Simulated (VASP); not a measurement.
# B2N (P6/mmm) in VASP: a series of runs

B2N is run at these levels: PBE; tasks: relaxation of cell and atoms.

Program: VASP 6.6.1. These are calculated values, not measurements. Logs are shortened: lines on timing, memory, paths and dates and some standing lists are left out, and cuts for length are marked.

## (1) The cell of the first run

The structure is hexagonal, space group P6/mmm (No. 191). Conventional cell: a = 4.166 Å, b = 4.166 Å, c = 2.054 Å, α = 90.00°, β = 90.00°, γ = 120.00°. B (site symmetry -6m2) has 5 B at 2.05 to 2.40 Å and 3 N at 2.40 Å within 2.7 Å. N (site symmetry 6/mmm) has 2 N at 2.05 Å and 6 B at 2.40 Å within 2.7 Å.

The cell was generated, and may not be a known phase.

## (2) Relaxation of cell and atoms, PBE

Input file INCAR:

```
SYSTEM = B2N
PREC = Accurate
ENCUT = 600
EDIFF = 1E-7
ISMEAR = 0
SIGMA = 0.2
LREAL = .False.
LASPH = .True.
NELM = 120
ALGO = Normal
ISIF = 3
LWAVE = .False.
LCHARG = .False.
GGA = PE
IBRION = 2
NSW = 36
EDIFFG = -0.08
GGA_COMPAT = .False.
NELMIN = 4
```

Input file KPOINTS:

```
Automatic mesh
0
Gamma
  5 5 9
  0 0 0
```

Input file POSCAR:

```
B2N
1.0
    4.1655070500      0.0000000000      0.0000000000
   -2.0827535300      3.6074349300      0.0000000000
    0.0000000000      0.0000000000      2.0539269700
B N
2 1
Direct
    0.3333333300      0.6666666700      0.0000000000
    0.6666666700      0.3333333300      0.0000000000
    0.0000000000      0.0000000000      0.0000000000
```

Potentials or basis: VASP PAW PBE potentials, release 64 (B, N).

On the command line:

```sh
$ cat potpaw_PBE.64/B/POTCAR potpaw_PBE.64/N/POTCAR > POTCAR
$ mpirun -np 1 vasp_std > vasp.out
```

OUTCAR:

```text
SYSTEM = B2N
   PREC = Accurate
   ENCUT = 600
   EDIFF = 1E-7
   ISMEAR = 0
   LREAL = .False.
   LASPH = .True.
   NELM = 120
   ISIF = 3
   GGA = PE
   IBRION = 2
   NSW = 36
   EDIFFG = -0.08
   NELMIN = 4

 ion  position               nearest neighbor table
   1  0.333  0.667  0.000-
   2  0.667  0.333  0.000-
   3  0.000  0.000  0.000-

  LATTYP: Found a hexagonal cell.
 ALAT       =     4.1655070500
 C/A-ratio  =     0.4930797008

  Lattice vectors:

 A1 = (   4.1655070500,   0.0000000000,   0.0000000000)
 A2 = (  -2.0827535300,   3.6074349300,   0.0000000000)
 A3 = (   0.0000000000,   0.0000000000,   2.0539269700)

Analysis of symmetry for initial positions (statically):
=====================================================================
 Subroutine PRICEL returns:
 Original cell was already a primitive cell.

 Routine SETGRP: Setting up the symmetry group for a
 hexagonal supercell.

 Subroutine GETGRP returns: Found 24 space group operations
 (whereof 24 operations were pure point group operations)
 out of a pool of 24 trial point group operations.

The static configuration has the point symmetry D_6h.

Analysis of symmetry for dynamics (positions and initial velocities):
=====================================================================
 Subroutine PRICEL returns:
 Original cell was already a primitive cell.

 Routine SETGRP: Setting up the symmetry group for a
 hexagonal supercell.

 Subroutine GETGRP returns: Found 24 space group operations
 (whereof 24 operations were pure point group operations)
 out of a pool of 24 trial point group operations.

The dynamic configuration has the point symmetry D_6h.

 Subroutine INISYM returns: Found 24 space group operations
 (whereof 24 operations are pure point group operations),
 and found     1 'primitive' translations

----------------------------------------------------------------------------------------

                                     Primitive cell

  volume of cell :      30.8639

  direct lattice vectors                    reciprocal lattice vectors
     4.165507050  0.000000000  0.000000000     0.240066813  0.138602639  0.000000000
[... 100 lines left out ...]
   EMIN   =  10.00;   EMAX   =-10.00  energy-range for DOS
   EFERMI =   0.00;   METHOD = LEGACY
   ISMEAR =     0;   SIGMA  =   0.20  broadening in eV -4-tet -1-fermi 0-gaus
   EFERMI_NEDOS =   21; number of points for ismear=-14 and -15
   IALGO  =     38    algorithm
   IMIX   =      4    mixing-type and parameters
     AMIX     =   0.40;   BMIX     =  1.00
     AMIX_MAG =   1.60;   BMIX_MAG =  1.00
  volume/ion in A,a.u.               =      10.29        69.43
  Fermi-wavevector in a.u.,A,eV,Ry     =   1.160705  2.193415 18.330267  1.347237
  Thomas-Fermi vector in A             =   2.297285
   LORBIT       =      0    0 simple, 1 ext, 2 COOP (PROOUT), +10 PAW based schemes
   GGA     = PE    functional components
   LHFCALC =     F    Hartree Fock is set to
   AEXX    =    0.0000 exact exchange contribution
   IVDW    =     0    specifies the selected vdW correction
   LEPSILON=     F    determine dielectric tensor
   LRPA    =     F    only Hartree local field effects (RPA)
 conjugate gradient relaxation of ions
 non-spin polarized calculation
 Gauss-broadening in eV      SIGMA  =   0.20
  energy-cutoff  :      600.00
  volume of cell :       30.86
 maximum number of plane-waves:      1040
 NGX is ok and might be reduce to    36

--------------------------------------- Ionic step        1  -------------------------------------------

 number of electron      11.0000000 magnetization

 Free energy of the ion-electron system (eV)
  ---------------------------------------------------
  ext. energy  EPLUGINS =         0.00000000
  ---------------------------------------------------
  free energy    TOTEN  =       -14.35327653 eV

  energy without entropy =      -14.32515860  energy(sigma->0) =      -14.33921757

------------------------ aborting loop because EDIFF is reached ----------------------------------------

  FORCE on cell =-STRESS in cart. coord.  units (eV):
  Direction    XX          YY          ZZ          XY          YZ          ZX
  --------------------------------------------------------------------------------------
  -------------------------------------------------------------------------------------
  Total       -5.8183245     -5.8183245    -13.0901127      0.0000000     -0.0000000      0.0000000
  in kB     -302.0349119   -302.0349128   -679.5205428      0.0000004     -0.0000000      0.0000000
  external PRESSURE =    -427.8634559 kB  Pullay stress =       0.0000000 kB
[... 283 lines left out ...]
--------------------------------------- Ionic step        9  -------------------------------------------

 number of electron      11.0000000 magnetization

 Free energy of the ion-electron system (eV)
  ---------------------------------------------------
  ext. energy  EPLUGINS =         0.00000000
  ---------------------------------------------------
  free energy    TOTEN  =       -16.56605809 eV

  energy without entropy =      -16.53441240  energy(sigma->0) =      -16.55023524

 E-fermi :   7.5984     XC(G=0): -12.7487

 val. band max:        7.5800228812   @ k =   0.2000   0.0000   0.2222
 cond. band min:       7.8711935594   @ k =   0.4000   0.0000   0.2222
 fundamental gap:      0.2911706783
 Fermi energy:         7.5984423523

 k-point     1 :       0.0000    0.0000    0.0000
  band No.  band energies     occupation
      1     -12.1820      2.00000
      2      -1.2386      2.00000
      3       1.0742      2.00000
      4       1.0742      2.00000
      5       3.5194      2.00000
      6       3.5194      2.00000
      7       5.8207      2.00000
      8      15.7279      0.00000
      9      17.3272      0.00000
[... 265 lines left out ...]
 k-point    24 :       0.2000    0.2000    0.4444
  band No.  band energies     occupation
      1      -4.1606      2.00000
      2       0.2583      2.00000
      3       2.2526      2.00000
      4       4.0505      2.00000
      5       5.1610      2.00000
      6       6.1378      2.00000
      7      11.1412      0.00000
      8      13.0880      0.00000
      9      14.2017      0.00000

 [... further k-points ...]

------------------------ aborting loop because EDIFF is reached ----------------------------------------

  FORCE on cell =-STRESS in cart. coord.  units (eV):
  Direction    XX          YY          ZZ          XY          YZ          ZX
  --------------------------------------------------------------------------------------
  -------------------------------------------------------------------------------------
  Total       -0.0233355     -0.0233355      0.0206985      0.0000000      0.0000000     -0.0000000
  in kB       -1.9094884     -1.9094884      1.6937074      0.0000000      0.0000000     -0.0000000
  external PRESSURE =      -0.7084232 kB  Pullay stress =       0.0000000 kB
[... 18 lines left out ...]
  FREE ENERGIE OF THE ION-ELECTRON SYSTEM (eV)
  ---------------------------------------------------
  free  energy   TOTEN  =       -16.5660580851 eV

  energy  without entropy=      -16.5344124011  energy(sigma->0) =      -16.55023524

 reached required accuracy - stopping structural energy minimisation
```

Run time: 44 s. Hardware: 1 thread of Intel Xeon 8481C, shared host; peak memory 0.15 GiB.

What came out:

```yaml
Free_energy: -16.5661 eV
Relaxed_volume: 6.53 Å³/atom
Relaxed_cell: a = 3.585 Å, b = 3.585 Å, c = 1.759 Å, α = 90.00°, β = 90.00°, γ = 120.00°
Space_group_after_relaxing_to_0.1_Å: P6/mmm (No. 191)
Energy_gained_by_relaxing: 737.6 meV/atom
Ionic_steps: 9
Pressure_after_relaxing: -0.1 GPa
Band_gap_on_the_k_mesh: zero (an odd number of electrons rules out a gap without spin polarisation)
```

Step by step:
```
step  energy change (eV)  largest force (eV/Å)  pressure (GPa)  volume (Å³)
   1              0.0000                0.0000          -42.79        30.86
   2             -1.5939                0.0000           23.32        20.02
   3             -1.9001                0.0000           -8.59        22.22
   4             -2.2102                0.0000           -0.17        19.74
   5             -2.2119                0.0000            0.62        19.59
   6             -2.2112                0.0000            2.23        19.31
   7             -2.2123                0.0000            1.22        19.49
   8             -2.2123                0.0000           -1.29        19.67
   9             -2.2128                0.0000           -0.07        19.58
```

Final structure:
```
CELL_PARAMETERS angstrom
3.58471 0.00000 0.00000
-1.79235 3.10445 0.00000
0.00000 0.00000 1.75943
ATOMIC_POSITIONS crystal
B 0.33333 0.66667 0.00000
B 0.66667 0.33333 0.00000
N 0.00000 0.00000 0.00000
```

Caveat: the volume moved by over 15 % at a fixed basis, so the end points are rough; an odd number of electrons without spin polarisation forces a metal; a magnetic or distorted state may lie lower.

(Part 1 of 2 ends here.)

The gap in the log of VASP goes by the Fermi energy; the results here count the filled bands.